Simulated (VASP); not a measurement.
# CdIn2O2 (C2/m) in VASP: single point with PBE

Aim: the single point of CdIn2O2 with PBE.

Everything below comes from runs of VASP 6.6.1. Logs are shortened: lines on timing, memory, paths and dates and some standing lists are left out, and cuts for length are marked.

### 1 The cell of the first run

Symmetry: C2/m, No. 12, monoclinic system. The conventional cell has a = 11.106 Å, b = 3.997 Å, c = 4.109 Å, α = 90.00°, β = 111.21°, γ = 90.00°. Cd (site symmetry 2/m) has 10 In at 3.25 to 3.62 Å and 8 O at 3.25 to 3.33 Å and 4 Cd at 4.00 to 4.11 Å within 4.3 Å. Within 3.3 Å of In (site symmetry m) lie 4 O at 2.26 to 2.29 Å and 1 In at 3.12 Å and 4 Cd at 3.25 to 3.28 Å. Within 3.0 Å of O (site symmetry m) lie 4 In at 2.26 to 2.29 Å and 4 O at 2.87 Å.

The cell was generated, and may not be a known phase.

### 2 Single point, PBE

INCAR

```
PREC     = Accurate       # precision mode
ENCUT    = 600            # plane-wave cutoff, eV
EDIFF    = 1E-6           # SCF threshold, eV
ISMEAR   = 0              # smearing method
SIGMA    = 0.15           # smearing width, eV
LREAL    = F              # projectors in reciprocal space
LASPH    = T              # aspherical terms in the spheres
NELM     = 120            # most SCF steps
ALGO     = Normal         # electronic algorithm
ISIF     = 2              # what is computed and relaxed
LWAVE    = F              # write WAVECAR
LCHARG   = F              # write CHGCAR
GGA      = PE             # functional
NBANDS   = 33             # bands
GGA_COMPAT= F
```

KPOINTS

```
regular mesh
0
Gamma
  3 3 3
```

POSCAR

```
CdIn2O2
1.0
    5.5528740107     -1.9984289106      0.0190844169
    5.5528740107      1.9984289106      0.0190844169
   -1.4999473137      0.0000000000      3.8258991921
Cd In O
1 2 2
Direct
    0.0000000000      0.0000000000      0.0000000000
    0.6506361700      0.6506361700      0.6522028227
    0.3493638300      0.3493638300      0.3477971773
    0.2518934960      0.2518934960      0.7516058567
    0.7481065040      0.7481065040      0.2483941433
```

Potentials or basis: VASP PAW PBE potentials, release 64 (Cd, In_d, O).

Launch:

```sh
$ cat potpaw_PBE.64/Cd/POTCAR potpaw_PBE.64/In_d/POTCAR potpaw_PBE.64/O/POTCAR > POTCAR
$ mpirun -np 1 vasp_std > vasp.out
```

OUTCAR:

```text
PREC = Accurate
   ENCUT = 600
   EDIFF = 1E-6
   ISMEAR = 0
   LREAL = F
   LASPH = T
   NELM = 120
   ISIF = 2
   GGA = PE

 ion  position               nearest neighbor table
   1  0.000  0.000  0.000-   2 3.25   2 3.25   3 3.25   3 3.25   2 3.28   3 3.28   2 3.28   3 3.28
                             2 3.62   3 3.62
   2  0.651  0.651  0.652-   4 2.26   4 2.26   5 2.29   5 2.29   3 3.12   1 3.25   1 3.25   1 3.28
                             1 3.28   3 3.53   3 3.53   3 3.53   3 3.53   1 3.62
   3  0.349  0.349  0.348-   5 2.26   5 2.26   4 2.29   4 2.29   2 3.12   1 3.25   1 3.25   1 3.28
                             1 3.28   2 3.53   2 3.53   2 3.53   2 3.53   1 3.62
   4  0.252  0.252  0.752-   2 2.26   2 2.26   3 2.29   3 2.29
   5  0.748  0.748  0.248-   3 2.26   3 2.26   2 2.29   2 2.29

  LATTYP: Found a base centered monoclinic cell.
 ALAT       =    11.1058136116
 B/A-ratio  =     0.3598887899
 C/A-ratio  =     0.3700243699
 COS(beta)  =    -0.3618001730

  Lattice vectors:

 A1 = (   5.5528740107,  -1.9984289106,   0.0190844169)
 A2 = (   5.5528740107,   1.9984289106,   0.0190844169)
 A3 = (  -1.4999473137,   0.0000000000,   3.8258991921)

Analysis of symmetry for initial positions (statically):
=====================================================================
 Subroutine PRICEL returns:
 Original cell was already a primitive cell.

 Routine SETGRP: Setting up the symmetry group for a
 base centered monoclinic supercell.

 Subroutine GETGRP returns: Found  4 space group operations
 (whereof  4 operations were pure point group operations)
 out of a pool of  4 trial point group operations.

The static configuration has the point symmetry C_2h.

Analysis of symmetry for dynamics (positions and initial velocities):
=====================================================================
 Subroutine PRICEL returns:
 Original cell was already a primitive cell.

 Routine SETGRP: Setting up the symmetry group for a
 base centered monoclinic supercell.

 Subroutine GETGRP returns: Found  4 space group operations
 (whereof  4 operations were pure point group operations)
 out of a pool of  4 trial point group operations.

The dynamic configuration has the point symmetry C_2h.

 Subroutine INISYM returns: Found  4 space group operations
 (whereof  4 operations are pure point group operations),
 and found     1 'primitive' translations

----------------------------------------------------------------------------------------

                                     Primitive cell

  volume of cell :      85.0266

  direct lattice vectors                    reciprocal lattice vectors
     5.552874011 -1.998428911  0.019084417     0.089922299 -0.250196541  0.035254120
     5.552874011  1.998428911  0.019084417     0.089922299  0.250196541  0.035254120
    -1.499947314  0.000000000  3.825899192    -0.000897104  0.000000000  0.261024753

  length of vectors
     5.901566919  5.901566919  4.109421683     0.268192434  0.268192434  0.261026295

  position of ions in fractional coordinates (direct lattice)
     0.000000000  0.000000000  0.000000000
     0.650636170  0.650636170  0.652202823
     0.349363830  0.349363830  0.347797177
     0.251893496  0.251893496  0.751605857
     0.748106504  0.748106504  0.248394143

  ion indices of the primitive-cell ions
   primitive index   ion index
                 1           1
                 2           2
                 3           3
                 4           4
                 5           5

----------------------------------------------------------------------------------------

 KPOINTS: regular mesh

Automatic generation of k-mesh.
 Grid dimensions read from file:
 generate k-points for:    3    3    3

 Generating k-lattice:

  Cartesian coordinates                     Fractional coordinates (reciprocal lattice)
     0.029974100 -0.083398847  0.011751373     0.333333333 -0.000000000  0.000000000
     0.029974100  0.083398847  0.011751373    -0.000000000  0.333333333  0.000000000
    -0.000299035  0.000000000  0.087008251     0.000000000  0.000000000  0.333333333

  Length of vectors
     0.089397478  0.089397478  0.087008765

  Shift w.r.t. Gamma in fractional coordinates (k-lattice)
     0.000000000  0.000000000  0.000000000

 Subroutine IBZKPT returns following result:
 ===========================================

 Found     10 irreducible k-points:

 Following reciprocal coordinates:
            Coordinates               Weight
  0.000000  0.000000  0.000000      1.000000
  0.333333  0.000000  0.000000      4.000000
  0.333333  0.333333  0.000000      2.000000
 -0.333333  0.333333  0.000000      2.000000
  0.000000  0.000000  0.333333      2.000000
  0.333333 -0.000000  0.333333      4.000000
 -0.333333  0.000000  0.333333      4.000000
  0.333333  0.333333  0.333333      2.000000
 -0.333333  0.333333  0.333333      4.000000
 -0.333333 -0.333333  0.333333      2.000000
   k-points           NKPTS =     10   k-points in BZ     NKDIM =     10   number of bands    NBANDS=     33
   number of dos      NEDOS =    301   number of ions     NIONS =      5
   total plane-waves  NPLWV =  82944
   dimension x,y,z NGX =    48 NGY =   48 NGZ =   36
   dimension x,y,z NGXF=    96 NGYF=   96 NGZF=   72
   ions per type =               1   2   2
   NGX,Y,Z   is equivalent  to a cutoff of  13.52, 13.52, 14.56 a.u.
   NGXF,Y,Z  is equivalent  to a cutoff of  27.04, 27.04, 29.13 a.u.
 SYSTEM =  unknown system
   PREC   = accura    normal or accurate (medium, high low for compatibility)
   ISTART =      0    job   : 0-new  1-cont  2-samecut
   ICHARG =      2    charge: 1-file 2-atom 10-const
   ISPIN  =      1    spin polarized calculation?
   LNONCOLLINEAR =      F non collinear calculations
   LSORBIT =      F    spin-orbit coupling
   LASPH  =      T    aspherical Exc in radial PAW
   ENCUT  =  600.0 eV  44.10 Ry    6.64 a.u.  11.79 11.79  8.21*2*pi/ulx,y,z
   NELM   =    120;   NELMIN=  2; NELMDL= -5     # of ELM steps
   EDIFF  = 0.1E-05   stopping-criterion for ELM
   LREAL  =      F    real-space projection
   EDIFFG = 0.1E-04   stopping-criterion for IOM
   NSW    =      0    number of steps for IOM
   IBRION =     -1    ionic relax: 0-MD 1-quasi-New 2-CG
   NFREE  =      0    steps in history (QN), initial steepest desc. (CG)
   ISIF   =      2    stress and relaxation
   ISYM   =      2    0-nonsym 1-usesym 2-fastsym
   POTIM  = 0.5000    time-step for ionic-motion
   TEBEG  =    0.0;   TEEND  =   0.0 temperature during run
   PSTRESS=    0.0 pullay stress
   NELECT =      50.0000    total number of electrons
   NUPDOWN=      -1.0000    fix difference up-down
   EMIN   =  10.00;   EMAX   =-10.00  energy-range for DOS
   EFERMI =   0.00;   METHOD = LEGACY
   ISMEAR =     0;   SIGMA  =   0.15  broadening in eV -4-tet -1-fermi 0-gaus
   EFERMI_NEDOS =   21; number of points for ismear=-14 and -15
   IALGO  =     38    algorithm
   IMIX   =      4    mixing-type and parameters
     AMIX     =   0.40;   BMIX     =  1.00
     AMIX_MAG =   1.60;   BMIX_MAG =  1.00
  volume/ion in A,a.u.               =      17.01       114.76
  Fermi-wavevector in a.u.,A,eV,Ry     =   1.371555  2.591863 25.594778  1.881163
  Thomas-Fermi vector in A             =   2.497241
   LORBIT       =      0    0 simple, 1 ext, 2 COOP (PROOUT), +10 PAW based schemes
   GGA     = PE    functional components
   LHFCALC =     F    Hartree Fock is set to
   AEXX    =    0.0000 exact exchange contribution
   IVDW    =     0    specifies the selected vdW correction
   LEPSILON=     F    determine dielectric tensor
   LRPA    =     F    only Hartree local field effects (RPA)
 non-spin polarized calculation
 Gauss-broadening in eV      SIGMA  =   0.15
  energy-cutoff  :      600.00
  volume of cell :       85.03
 maximum number of plane-waves:      2849
   NGX = 23   NGY = 23   NGZ = 17

 number of electron      49.9999999 magnetization

 Free energy of the ion-electron system (eV)
  ---------------------------------------------------
  ext. energy  EPLUGINS =         0.00000000
  ---------------------------------------------------
  free energy    TOTEN  =       -19.92379316 eV

  energy without entropy =      -19.91428332  energy(sigma->0) =      -19.91903824

 E-fermi :   6.1719     XC(G=0): -10.7860

 val. band max:        5.2877792700   @ k =   0.3333   0.3333   0.0000
 cond. band min:       6.2135030349   @ k =   0.3333   0.3333   0.3333
 fundamental gap:      0.9257237649
 Fermi energy:         6.1718994725

 k-point     1 :       0.0000    0.0000    0.0000
  band No.  band energies     occupation
      1     -13.0729      2.00000
      2     -12.3085      2.00000
      3      -8.6075      2.00000
      4      -8.6027      2.00000
      5      -8.5706      2.00000
      6      -8.5528      2.00000
[... 25 lines left out ...]
     32      14.3587      0.00000
     33      14.6750      0.00000

 k-point     2 :       0.3333    0.0000    0.0000
  band No.  band energies     occupation
      1     -12.8251      2.00000
      2     -12.4423      2.00000
      3      -8.6487      2.00000
      4      -8.6184      2.00000
      5      -8.5865      2.00000
      6      -8.5638      2.00000
[... 25 lines left out ...]
     32      13.5529      0.00000
     33      14.0296      0.00000

 k-point     3 :       0.3333    0.3333    0.0000
  band No.  band energies     occupation
      1     -13.0617      2.00000
      2     -12.3129      2.00000
      3      -8.7093      2.00000
      4      -8.6866      2.00000
      5      -8.6822      2.00000
      6      -8.5541      2.00000
[... 25 lines left out ...]
     32      13.1481      0.00000
     33      13.3805      0.00000

 k-point     4 :      -0.3333    0.3333    0.0000
  band No.  band energies     occupation
      1     -12.8195      2.00000
      2     -12.4448      2.00000
      3      -8.6902      2.00000
      4      -8.6755      2.00000
      5      -8.6165      2.00000
      6      -8.5636      2.00000
[... 169 lines left out ...]
     32      13.4491      0.00000
     33      13.5675      0.00000

 k-point     9 :      -0.3333    0.3333    0.3333
  band No.  band energies     occupation
      1     -12.6653      2.00000
      2     -12.4741      2.00000
      3      -8.6372      2.00000
      4      -8.5929      2.00000
      5      -8.5835      2.00000
      6      -8.5288      2.00000
[... 25 lines left out ...]
     32      13.3167      0.00000
     33      14.1996      0.00000

 k-point    10 :      -0.3333   -0.3333    0.3333
  band No.  band energies     occupation
      1     -12.8270      2.00000
      2     -12.4425      2.00000
      3      -8.6535      2.00000
      4      -8.6232      2.00000
      5      -8.5871      2.00000
      6      -8.5681      2.00000
[... 25 lines left out ...]
     32      13.7993      0.00000
     33      14.2447      0.00000

------------------------ aborting loop because EDIFF is reached ----------------------------------------

  FORCE on cell =-STRESS in cart. coord.  units (eV):
  Direction    XX          YY          ZZ          XY          YZ          ZX
  --------------------------------------------------------------------------------------
  -------------------------------------------------------------------------------------
  Total        0.2882287      0.3139530      0.0283990      0.0000000      0.0000000     -0.0029643
  in kB        5.4311646      5.9158941      0.5351300      0.0000000      0.0000000     -0.0558561
  external PRESSURE =       3.9607296 kB  Pullay stress =       0.0000000 kB

 VOLUME and BASIS-vectors are now :
 -----------------------------------------------------------------------------
  energy-cutoff  :      600.00
  volume of cell :       85.03
      direct lattice vectors                 reciprocal lattice vectors
     5.552874011 -1.998428911  0.019084417     0.089922299 -0.250196541  0.035254120
     5.552874011  1.998428911  0.019084417     0.089922299  0.250196541  0.035254120
    -1.499947314  0.000000000  3.825899192    -0.000897104  0.000000000  0.261024753

 POSITION                                       TOTAL-FORCE (eV/Angst)
 -----------------------------------------------------------------------------------
      0.00000      0.00000      0.00000         0.000000      0.000000      0.000000
      6.24753      0.00000      2.52010        -0.038240     -0.000000     -0.014124
      3.35827      0.00000      1.34397         0.038240     -0.000000      0.014124
      1.67010      0.00000      2.88518         0.000784     -0.000000      0.002098
      7.93570      0.00000      0.97889        -0.000784     -0.000000     -0.002098
 -----------------------------------------------------------------------------------
    total drift:                               -0.000000     -0.000000      0.000000

  FREE ENERGIE OF THE ION-ELECTRON SYSTEM (eV)
  ---------------------------------------------------
  free  energy   TOTEN  =       -19.9237931552 eV

  energy  without entropy=      -19.9142833154  energy(sigma->0) =      -19.91903824
```

Wall time 52 s (1 thread of Intel Xeon 8481C, shared host); peak memory 0.27 GiB.

Results:

```
Free energy            : -19.9238 eV
Pressure               : 0.4 GPa
Largest force          : 0.041 eV/Å
Band gap on the k mesh : zero (bands 25 and 26 overlap by 1.37 eV)
```

Forces in eV/Å, atoms in the order of the input:
```
Cd   0.000  0.000  0.000
In  -0.038  0.000 -0.014
In   0.038  0.000  0.014
O    0.001  0.000  0.002
O   -0.001  0.000 -0.002
```

Levels at points of the mesh, in eV from the Fermi level:
```csv
k point,band 23,band 24,band 25,band 26,band 27,band 28
"(0.00, 0.00, 0.00)",-2.91,-2.86,1.41,1.92,2.20,2.54
```

Caveat: the k points lie up to 0.56 Å⁻¹ apart, too coarse for converged energies and pressures of a metal; spin-orbit coupling is left out, which moves the levels of the heavy elements.

The gap in the log of VASP goes by the Fermi energy; the results here count the filled bands.